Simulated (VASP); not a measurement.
# Si8CO16 (a cell with a defect) in VASP: a series of runs

Si8CO16 (a cell with a defect) is run at these levels: PBE, PBE0; tasks: single point.

Everything below comes from runs of VASP 6.6.1. Logs are shortened: lines on timing, memory, paths and dates and some standing lists are left out, and cuts for length are marked.

## (1) The cell of the first run

The cell holds a defect, 25 atoms: a = 8.726 Å, b = 8.726 Å, c = 7.186 Å, α = 65.69°, β = 65.69°, γ = 48.63°.

## (2) Single point, PBE

Contents of INCAR:

```
  PREC = Accurate
  ENCUT = 520
  EDIFF = 1E-6
  ISMEAR = -1
  SIGMA = 0.01
  LREAL = F
  LASPH = T
  NELM = 120
  ALGO = Normal
  ISIF = 2
  LWAVE = F
  LCHARG = T
  GGA = PE
  LELF = T
  LVHAR = T
  NBANDS = 84
  GGA_COMPAT = F
```

Contents of KPOINTS:

```
Automatic mesh
0
Gamma
  1 1 1
```

Contents of POSCAR:

```
Si8CO16
1.0
    0.0000000000      5.0813926900      7.0944098900
    5.0813926900      0.0000000000      7.0944098900
    5.0813926900      5.0813926900      0.0000000000
Si O C
8 16 1
Direct
    0.2425877743      0.2429056005      0.4402746242
    0.7563638273      0.7362323385      0.9407785756
    0.1006299900      0.6517078482      0.0889867270
    0.5733597423      0.1442297512      0.6219743660
    0.4125916880      0.8235309968      0.3540237338
    0.9173110500      0.3209290766      0.8687553995
    0.0016971484     -0.0115816915      0.2760639077
    0.5403299715      0.4381894695      0.7595550016
    0.0690778010      0.2477620821      0.6493307580
    0.5595701595      0.7643179645      0.1296336108
    0.4798245598      0.2814714583      0.7885308682
    1.0083776618      0.8156391628      0.2332750474
    0.4027170397      0.2519739173      0.4896566218
    0.8998381244      0.7659773815      0.9899794091
    0.1885378546      0.8719628941      0.3911217348
    0.6922888939      0.3747102106      0.9007905026
    0.0292115293      0.1340804171      0.0588316563
    0.5276110781      0.6159791747      0.5333506166
    0.3818227984      0.0203709068      0.3742770022
    0.9009374787      0.5127527584      0.8788413244
    0.3061718238      0.6070247775      0.9091469632
    0.7772299920      0.1441289514      0.4441516997
    0.1395245571      0.4371823239      0.2524276342
    0.6612357583      0.9054750989      0.7333476625
   -0.2147424469      0.3193920248      0.5089820563
```

Potentials or basis: VASP PAW PBE potentials, release 64 (Si, O, C).

On the command line:

```bash
$ cat potpaw_PBE.64/Si/POTCAR potpaw_PBE.64/O/POTCAR potpaw_PBE.64/C/POTCAR > POTCAR
$ mpirun -np 1 vasp_gam > vasp.out
```

OUTCAR:

```text
PREC = Accurate
   ENCUT = 520
   EDIFF = 1E-6
   ISMEAR = -1
   LREAL = F
   LASPH = T
   NELM = 120
   ISIF = 2
   GGA = PE

 ion  position               nearest neighbor table
   1  0.243  0.243  0.440-  23 1.61  19 1.62   9 1.63  13 1.63   4 3.11   5 3.15
   2  0.756  0.736  0.941-  20 1.61  14 1.62  10 1.63  24 1.64   4 3.04   6 3.10   3 3.12   5 3.15

   3  0.101  0.652  0.089-  21 1.62  23 1.64  14 1.64  12 1.67   2 3.12
   4  0.573  0.144  0.622-  13 1.61  24 1.61  11 1.62  22 1.71   8 2.92   2 3.04   1 3.11
   5  0.413  0.824  0.354-  19 1.61  10 1.62  15 1.63  18 1.64   7 3.07   2 3.15   1 3.15
   6  0.917  0.321  0.869-  20 1.61  16 1.62  17 1.62   9 1.62   7 3.08   8 3.08   2 3.10
   7  0.002  0.988  0.276-  17 1.60  15 1.61  12 1.62  22 1.74   5 3.07   6 3.08
   8  0.540  0.438  0.760-  16 1.66  11 1.68  18 1.70  21 1.74  25 2.08   4 2.92   6 3.08
   9  0.069  0.248  0.649-   6 1.62   1 1.63
  10  0.560  0.764  0.130-   5 1.62   2 1.63
  11  0.480  0.281  0.789-   4 1.62   8 1.68
  12  0.008  0.816  0.233-   7 1.62   3 1.67
  13  0.403  0.252  0.490-   4 1.61   1 1.63
  14  0.900  0.766  0.990-   2 1.62   3 1.64
  15  0.189  0.872  0.391-   7 1.61   5 1.63
  16  0.692  0.375  0.901-   6 1.62   8 1.66
  17  0.029  0.134  0.059-   7 1.60   6 1.62
  18  0.528  0.616  0.533-   5 1.64   8 1.70
  19  0.382  0.020  0.374-   5 1.61   1 1.62
  20  0.901  0.513  0.879-   2 1.61   6 1.61
  21  0.306  0.607  0.909-   3 1.62   8 1.74
  22  0.777  0.144  0.444-   4 1.71   7 1.74  25 1.82
  23  0.140  0.437  0.252-   1 1.61   3 1.64
  24  0.661  0.905  0.733-   4 1.61   2 1.64
  25  0.785  0.319  0.509-  22 1.82   8 2.08

  LATTYP: Found a body centered tetragonal cell.
 ALAT       =     7.1861744579
 C/A-ratio  =     1.9744608015

  Lattice vectors:

 A1 = (  -5.0813926900,   0.0000000000,   7.0944098900)
 A2 = (   5.0813926900,   0.0000000000,   7.0944098900)
 A3 = (   0.0000000000,   5.0813926900,  -7.0944098900)

Analysis of symmetry for initial positions (statically):
=====================================================================
 Subroutine PRICEL returns:
 Original cell was already a primitive cell.

 Routine SETGRP: Setting up the symmetry group for a
 body centered tetragonal supercell.

 Subroutine GETGRP returns: Found  1 space group operations
 (whereof  1 operations were pure point group operations)
 out of a pool of 16 trial point group operations.

The static configuration has the point symmetry C_1 .

Analysis of symmetry for dynamics (positions and initial velocities):
=====================================================================
 Subroutine PRICEL returns:
 Original cell was already a primitive cell.

 Routine SETGRP: Setting up the symmetry group for a
 body centered tetragonal supercell.

 Subroutine GETGRP returns: Found  1 space group operations
 (whereof  1 operations were pure point group operations)
 out of a pool of 16 trial point group operations.

The dynamic configuration has the point symmetry C_1 .

 Subroutine INISYM returns: Found  1 space group operations
 (whereof  1 operations are pure point group operations),
 and found     1 'primitive' translations

----------------------------------------------------------------------------------------

                                     Primitive cell

  volume of cell :     366.3632

  direct lattice vectors                    reciprocal lattice vectors
     0.000000000  5.081392690  7.094409890    -0.098398221  0.098398221  0.070478025
     5.081392690  0.000000000  7.094409890     0.098398221 -0.098398221  0.070478025
     5.081392690  5.081392690  0.000000000     0.098398221  0.098398221 -0.070478025

  length of vectors
     8.726465685  8.726465685  7.186174458     0.155985806  0.155985806  0.155985806

  position of ions in fractional coordinates (direct lattice)
     0.242587774  0.242905601  0.440274624
     0.756363827  0.736232339  0.940778576
     0.100629990  0.651707848  0.088986727
     0.573359742  0.144229751  0.621974366
     0.412591688  0.823530997  0.354023734
     0.917311050  0.320929077  0.868755400
[... 17 lines left out ...]
     0.661235758  0.905475099  0.733347663
     0.785257553  0.319392025  0.508982056

  ion indices of the primitive-cell ions
   primitive index   ion index
                 1           1
                 2           2
                 3           3
                 4           4
                 5           5
                 6           6
[... 17 lines left out ...]
                24          24
                25          25

----------------------------------------------------------------------------------------

 KPOINTS: Automatic mesh

Automatic generation of k-mesh.
 Grid dimensions read from file:
 generate k-points for:    1    1    1

 Generating k-lattice:

  Cartesian coordinates                     Fractional coordinates (reciprocal lattice)
    -0.098398221  0.098398221  0.070478025     1.000000000  0.000000000  0.000000000
     0.098398221 -0.098398221  0.070478025     0.000000000  1.000000000  0.000000000
     0.098398221  0.098398221 -0.070478025    -0.000000000 -0.000000000  1.000000000

  Length of vectors
     0.155985806  0.155985806  0.155985806

  Shift w.r.t. Gamma in fractional coordinates (k-lattice)
     0.000000000  0.000000000  0.000000000

 Subroutine IBZKPT returns following result:
 ===========================================

 Found      1 irreducible k-points:

 Following reciprocal coordinates:
            Coordinates               Weight
  0.000000  0.000000  0.000000      1.000000
   k-points           NKPTS =      1   k-points in BZ     NKDIM =      1   number of bands    NBANDS=     84
   number of dos      NEDOS =    301   number of ions     NIONS =     25
   total plane-waves  NPLWV = 264600
   dimension x,y,z NGX =    70 NGY =   70 NGZ =   54
   dimension x,y,z NGXF=   140 NGYF=  140 NGZF=  108
   ions per type =               8  16   1
   NGX,Y,Z   is equivalent  to a cutoff of  13.34, 13.34, 12.49 a.u.
   NGXF,Y,Z  is equivalent  to a cutoff of  26.67, 26.67, 24.98 a.u.
 SYSTEM =  unknown system
   PREC   = accura    normal or accurate (medium, high low for compatibility)
   ISTART =      0    job   : 0-new  1-cont  2-samecut
   ICHARG =      2    charge: 1-file 2-atom 10-const
   ISPIN  =      1    spin polarized calculation?
   LNONCOLLINEAR =      F non collinear calculations
   LSORBIT =      F    spin-orbit coupling
   LASPH  =      T    aspherical Exc in radial PAW
   ENCUT  =  520.0 eV  38.22 Ry    6.18 a.u.  16.23 16.23 13.36*2*pi/ulx,y,z
   NELM   =    120;   NELMIN=  2; NELMDL= -5     # of ELM steps
   EDIFF  = 0.1E-05   stopping-criterion for ELM
   LREAL  =      F    real-space projection
   EDIFFG = 0.1E-04   stopping-criterion for IOM
   NSW    =      0    number of steps for IOM
   IBRION =     -1    ionic relax: 0-MD 1-quasi-New 2-CG
   NFREE  =      0    steps in history (QN), initial steepest desc. (CG)
   ISIF   =      2    stress and relaxation
   ISYM   =      2    0-nonsym 1-usesym 2-fastsym
   POTIM  = 0.5000    time-step for ionic-motion
   TEBEG  =    0.0;   TEEND  =   0.0 temperature during run
   PSTRESS=    0.0 pullay stress
   NELECT =     132.0000    total number of electrons
   NUPDOWN=      -1.0000    fix difference up-down
   EMIN   =  10.00;   EMAX   =-10.00  energy-range for DOS
   EFERMI =   0.00;   METHOD = LEGACY
   ISMEAR =    -1;   SIGMA  =   0.01  broadening in eV -4-tet -1-fermi 0-gaus
   EFERMI_NEDOS =   21; number of points for ismear=-14 and -15
   IALGO  =     38    algorithm
   IMIX   =      4    mixing-type and parameters
     AMIX     =   0.40;   BMIX     =  1.00
     AMIX_MAG =   1.60;   BMIX_MAG =  1.00
  volume/ion in A,a.u.               =      14.65        98.89
  Fermi-wavevector in a.u.,A,eV,Ry     =   1.164919  2.201377 18.463584  1.357035
  Thomas-Fermi vector in A             =   2.301451
   LORBIT       =      0    0 simple, 1 ext, 2 COOP (PROOUT), +10 PAW based schemes
   GGA     = PE    functional components
   LHFCALC =     F    Hartree Fock is set to
   AEXX    =    0.0000 exact exchange contribution
   IVDW    =     0    specifies the selected vdW correction
   LEPSILON=     F    determine dielectric tensor
   LRPA    =     F    only Hartree local field effects (RPA)
 non-spin polarized calculation
  energy-cutoff  :      520.00
  volume of cell :      366.36
 maximum number of plane-waves:      4932
 NGX is ok and might be reduce to    70

 number of electron     132.0000003 magnetization

 Free energy of the ion-electron system (eV)
  ---------------------------------------------------
  ext. energy  EPLUGINS =         0.00000000
  ---------------------------------------------------
  free energy    TOTEN  =      -190.70240021 eV

  energy without entropy =     -190.70240021  energy(sigma->0) =     -190.70240021

 E-fermi :   2.6833     XC(G=0):  -8.3441

 val. band max:        2.4100592047   @ k =   0.0000   0.0000   0.0000
 cond. band min:       3.8211062958   @ k =   0.0000   0.0000   0.0000
 fundamental gap:      1.4110470911
 Fermi energy:         2.6832531616

 k-point     1 :       0.0000    0.0000    0.0000
  band No.  band energies     occupation
      1     -19.5357      2.00000
      2     -18.8838      2.00000
      3     -18.6775      2.00000
      4     -18.5861      2.00000
      5     -18.5298      2.00000
      6     -18.3168      2.00000
[... 70 lines left out ...]
     77       9.0746      0.00000
     78       9.1453      0.00000
 [bands above 78 left out]

------------------------ aborting loop because EDIFF is reached ----------------------------------------

  FORCE on cell =-STRESS in cart. coord.  units (eV):
  Direction    XX          YY          ZZ          XY          YZ          ZX
  --------------------------------------------------------------------------------------
  -------------------------------------------------------------------------------------
  Total       -8.9245082      4.1654134      2.1139366      0.8487381     -0.7847545      3.4211679
  in kB      -39.0286100     18.2161628      9.2446561      3.7116969     -3.4318839     14.9614324
  external PRESSURE =      -3.8559304 kB  Pullay stress =       0.0000000 kB

 VOLUME and BASIS-vectors are now :
 -----------------------------------------------------------------------------
  energy-cutoff  :      520.00
  volume of cell :      366.36
      direct lattice vectors                 reciprocal lattice vectors
     0.000000000  5.081392690  7.094409890    -0.098398221  0.098398221  0.070478025
     5.081392690  0.000000000  7.094409890     0.098398221 -0.098398221  0.070478025
     5.081392690  5.081392690  0.000000000     0.098398221  0.098398221 -0.070478025

 POSITION                                       TOTAL-FORCE (eV/Angst)
 -----------------------------------------------------------------------------------
      3.47151      3.46989      3.44429        -0.027349     -0.018593      0.011442
      8.52155      8.62385     10.58909        -0.011699     -0.008043     -0.009611
      3.76376      0.96352      5.33739         0.044163     -0.014284     -0.018796
      3.89338      6.07396      5.09087        -0.048343     -0.031026      0.011588
      5.98362      3.89547      8.76956         0.005190      0.014633     -0.013749
      6.04525      9.07571      8.78458         0.004527      0.040444      0.012838
[... 17 lines left out ...]
      8.32750      7.08643     11.11489         0.007983      0.019971     -0.004878
      4.20929      6.57654      7.83684         0.020668      0.008635      0.016021
 -----------------------------------------------------------------------------------
    total drift:                               -0.000641     -0.001555      0.000008

  FREE ENERGIE OF THE ION-ELECTRON SYSTEM (eV)
  ---------------------------------------------------
  free  energy   TOTEN  =      -190.7024002052 eV

  energy  without entropy=     -190.7024002052  energy(sigma->0) =     -190.70240021
```

Run time: 91 s. Hardware: 1 thread of Intel Xeon 8481C, shared host; peak memory 0.56 GiB.

Results:

```
Free energy   : -190.7024 eV
Pressure      : -0.4 GPa
Largest force : 0.069 eV/Å
```

Forces in eV/Å, atoms in the order of the input:
```
Si  -0.027 -0.019  0.011
Si  -0.012 -0.008 -0.010
Si   0.044 -0.014 -0.019
Si  -0.048 -0.031  0.012
Si   0.005  0.015 -0.014
Si   0.005  0.040  0.013
Si   0.060  0.007 -0.035
Si   0.036 -0.010  0.015
O    0.017 -0.005 -0.011
O   -0.005 -0.002  0.009
O    0.034  0.006  0.009
O   -0.042 -0.005 -0.014
O   -0.003 -0.010 -0.026
O   -0.005  0.006 -0.005
O   -0.002  0.018  0.018
O   -0.005  0.009  0.007
O   -0.002 -0.043  0.017
O   -0.013  0.017 -0.008
O    0.009 -0.004 -0.002
O   -0.014 -0.007 -0.015
O   -0.028  0.001  0.015
O   -0.034  0.004 -0.001
O    0.004  0.005  0.021
O    0.008  0.020 -0.005
C    0.021  0.009  0.016
```

Caveat: the k points lie up to 0.98 Å⁻¹ apart, too coarse for converged energies, forces and pressures.

## (3) Single point, PBE

Contents of INCAR:

```
SYSTEM = Si8CO16
PREC     = Accurate       ! precision mode
ENCUT    = 520            ! plane-wave cutoff, eV
EDIFF    = 1E-6           ! SCF threshold, eV
ISMEAR   = -1             ! smearing method
SIGMA    = 0.01           ! smearing width, eV
LREAL    = .False.        ! projectors in reciprocal space
LASPH    = .True.         ! aspherical terms in the spheres
NELM     = 120            ! most SCF steps
ALGO     = Normal         ! electronic algorithm
ISIF     = 2              ! what is computed and relaxed
LWAVE    = .False.        ! write WAVECAR
LCHARG   = .True.         ! write CHGCAR
GGA      = PE             ! functional
LELF     = .True.         ! ELF
LVHAR    = .True.       
NBANDS   = 84             ! bands
GGA_COMPAT= .False.
```

Contents of KPOINTS:

```
regular mesh
0
Gamma
  1 1 1
  0 0 0
```

Contents of POSCAR:

```
Si8CO16
1.0
    0.0000000000      5.0813926900      7.0944098900
    5.0813926900      0.0000000000      7.0944098900
    5.0813926900      5.0813926900      0.0000000000
Si O C
8 16 1
Direct
    0.3167295648      0.2312008096      0.3886095415
    0.7274418052      0.7407519944      0.9675516079
    0.0745161904      0.6777431186      0.0999247337
    0.5881286975      0.1441161220      0.6419373105
    0.4292781078      0.8104189753      0.3764329827
    0.8586602533      0.3326347173      0.9319277255
   -0.0036413446     -0.0238194974      0.3276364828
    0.4753294442      0.5110582630      0.7878027863
    0.1314530784      0.2796617432      0.6054268185
    0.5866265163      0.6966478756      0.1808239252
    0.4776179400      0.3427820407      0.7379869320
    0.9966911435      0.8235038903      0.2510239329
    0.4826810600      0.2205444101      0.4493341000
    0.8776290560      0.7575417732      1.0238784134
    0.2155755209      0.8542256832      0.3880672747
    0.6333194269      0.3920094892      0.9437742135
   -0.0642078084      0.1900426831      0.1529904407
    0.5378631766      0.6427602131      0.5755214103
    0.4121430651      0.0203815143      0.3297796576
    0.8522529852      0.5415434822      0.8652736013
    0.2436904865      0.6849721136      0.8957092645
    0.8326193821      0.0394658969      0.5449372045
    0.1943427563      0.4317063979      0.2162640065
    0.5729129460      0.9622813222      0.8229911777
    0.0564086815      0.1720470198      0.7221191021
```

Potentials or basis: VASP PAW PBE potentials, release 64 (Si, O, C).

On the command line:

```bash
$ cat potpaw_PBE.64/Si/POTCAR potpaw_PBE.64/O/POTCAR potpaw_PBE.64/C/POTCAR > POTCAR
$ mpirun -np 1 vasp_gam > vasp.out
```

Wall time 2 min (1 thread of Intel Xeon 8481C, shared host); peak memory 0.56 GiB.

It converged, with:

```
Free energy   : -192.8010 eV
Pressure      : 2.3 GPa
Largest force : 0.237 eV/Å
```

Forces in eV/Å, atoms in the order of the input:
```
Si  -0.003 -0.026  0.033
Si  -0.007 -0.007  0.018
Si   0.025 -0.020 -0.023
Si   0.027 -0.019 -0.001
Si  -0.006 -0.001 -0.001
Si  -0.029  0.014  0.021
Si   0.003  0.034 -0.006
Si  -0.002 -0.001 -0.013
O   -0.030 -0.029  0.191
O    0.000  0.002  0.000
O   -0.002  0.006  0.015
O   -0.003  0.000  0.014
O    0.005  0.014 -0.005
O   -0.006 -0.001 -0.012
O    0.000 -0.003  0.016
O   -0.004  0.005  0.005
O   -0.010 -0.009 -0.005
O    0.001  0.001  0.001
O    0.002  0.006 -0.021
O   -0.003  0.000 -0.007
O   -0.003  0.004  0.002
O   -0.002 -0.006 -0.004
O    0.012 -0.006  0.013
O   -0.002  0.005  0.000
C    0.037  0.036 -0.231
```

Stress tensor (GPa, compression positive):
```
 3.03 -0.14 -4.06
-0.14  0.32 -0.13
-4.06 -0.13  3.54
```

Levels at points of the mesh, in eV from the Fermi level:
```csv
k point,band 62,band 63,band 64,band 65,band 66,band 67,band 68,band 69,band 70,band 71
"(0.00, 0.00, 0.00)",-3.96,-3.77,-3.65,-3.53,-0.31,0.80,2.28,4.81,4.98,5.23
```

Caveat: the k points lie up to 0.98 Å⁻¹ apart, too coarse for converged energies, forces and pressures.

(Part 1 of 2 ends here.)
